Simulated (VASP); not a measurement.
Input of a VASP 6.6.1 run:

The input INCAR:

```
SYSTEM = PrScO
PREC = Accurate ; ENCUT = 600
EDIFF = 1E-7 ; ISMEAR = 0
SIGMA = 0.2 ; LREAL = .False.
LASPH = .True. ; NELM = 200
ALGO = Normal ; ISIF = 3
LWAVE = .False. ; LCHARG = .False.
GGA = PE ; IBRION = 2
NSW = 36 ; EDIFFG = -0.08
GGA_COMPAT = .False. ; NELMIN = 4
LMAXMIX = 6
```

File KPOINTS:

```
regular mesh
0
Gamma
  5 5 4
  0 0 0
```

The input POSCAR:

```
PrScO
1.0
    3.8768499300      0.0000000000      0.0000000000
    0.0000000000      3.8768499300      0.0000000000
    0.0000000000      0.0000000000      4.6952989900
Pr Sc O
1 1 1
Direct
    0.0000000000      0.0000000000      0.7951136100
    0.5000000000      0.5000000000      0.2730828800
    0.0000000000      0.0000000000      0.3697592500
```

Potentials or basis: VASP PAW PBE potentials, release 64 (Pr_3, Sc_sv, O), 4f in core.

Command:

```bash
$ cat potpaw_PBE.64/Pr_3/POTCAR potpaw_PBE.64/Sc_sv/POTCAR potpaw_PBE.64/O/POTCAR > POTCAR
$ mpirun -np 1 vasp_std > vasp.out
```

Question: What does it give for the relaxed cell?

Answer: a = 3.162 Å, b = 3.162 Å, c = 5.542 Å, α = 90.00°, β = 90.00°, γ = 90.00°.

Question: Predict the relaxed volume.

Answer: 18.47 Å³/atom.

Question: Predict the band gap on the k mesh.

Answer: Zero (bands 14 and 15 overlap by 1.49 eV).

Question: What does it give for the space group after relaxing (to 0.1 Å)?

Answer: P4/mmm (No. 123).

Step by step:
```tsv
step	energy change (eV)	largest force (eV/Å)	pressure (GPa)	volume (Å³)
1	0.0000	4.6127	0.90	70.57
2	-0.8454	0.7764	-11.47	71.18
3	-0.8541	0.8040	-11.51	71.17
4	-1.8007	2.1610	2.79	55.07
5	-1.8008	2.1386	2.45	55.26
6	-2.0261	0.7782	7.12	52.49
7	-2.0366	0.9461	5.94	52.94
8	-2.1320	0.3121	-2.60	57.70
9	-2.1369	0.4052	-1.19	56.77
10	-2.1541	0.2787	-0.65	56.23
11	-2.1646	0.1492	0.41	55.38
12	-2.1674	0.1178	-0.23	55.65
13	-2.1675	0.1202	-0.32	55.69
14	-2.1689	0.0640	0.08	55.40
```

Caveat: the volume moved by over 15 % at a fixed basis, so the end points are rough; spin-orbit coupling is left out, which moves the levels of the heavy elements; the 4f electrons are frozen in the core, so they carry no moment and show no levels; the run has no spin polarisation; the relaxation stopped at a loose force limit of 0.08 eV/Å, so its end isn't a converged minimum. With open d or f shells a metallic result of PBE can be an artefact of self-interaction; +U or a hybrid may open a gap.

Timing: the PBE cell relaxation behind this (3 atoms in its input) needed 8.7 min of wall time on one MPI rank of Intel Xeon Platinum 8259CL (Skylake/Cascade Lake). The host was shared with other jobs, which can slow a run.
